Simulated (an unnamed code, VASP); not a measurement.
**BiO in VASP and in the unnamed code**

```
Bi O
1.0
     1.99990    1.15464    3.12233
    -1.99990    1.15464    3.12233
     0.00000   -2.30928    3.12233
Bi O
1 1
Direct
  0.00727 0.00727 0.00727
  0.26773 0.26773 0.26773
```

Alike in both runs: task single point; functional BLYP; k mesh 3 × 3 × 3; occupations gaussian, width 0.1 eV; collinear spin.

|  | VASP | unnamed code |
| --- | --- | --- |
| version | VASP 6.6.1 | unnamed code |
| potentials or method | VASP PAW PBE potentials, release 64 (Bi_d, O), cutoff 600 eV | scalar-relativistic, plane waves, PAW |
| valence electrons in the cell | 21 | 21 |

```csv
,VASP,unnamed code,unnamed code less VASP
gap on the k mesh at the Fermi level (eV),none,none,-
pressure (GPa),3.7,3.5,-0.18
"traceless stress, the component that is largest in VASP (GPa)",-0.75,-0.75,+0.001
rms of the force components (eV/Å),0.007,0.006,-0.0008
net moment per atom (μB),0.14,0.14,-0.003
size of the moment on the site where the two differ most (μB),0.08,0.03,-0.043
```

VASP's potentials were made for PBE, not for BLYP. Site moments also hang on the region over which each program counts them. Atom by atom the forces differ by 0.001 eV/Å (rms over components). A gap of «none» marks a metal or a gap that the smearing closes.

The k mesh is coarse, so the values compare programs but aren't converged. Spin-orbit coupling is off throughout.

Cost of the runs:

|  | VASP | unnamed code |
| --- | --- | --- |
| wall time | not given | 5.1 s |
| run on | 1 core | 1 thread |
| processor | Intel Xeon Platinum 8259CL (Skylake/Cascade Lake) | not recorded |
| launch command | `mpirun -np 1 vasp_std > vasp.out` | `dft run input.yaml --threads 1 --pin off --max-ram 1331MiB --backend cpu --events-out ev --progress --plain --runs-dir out` |

Each time is that of a single run on a shared host, so it is rough. A time includes anything else that the run computed. The unnamed code was a development build. These times show the scale of the cost.
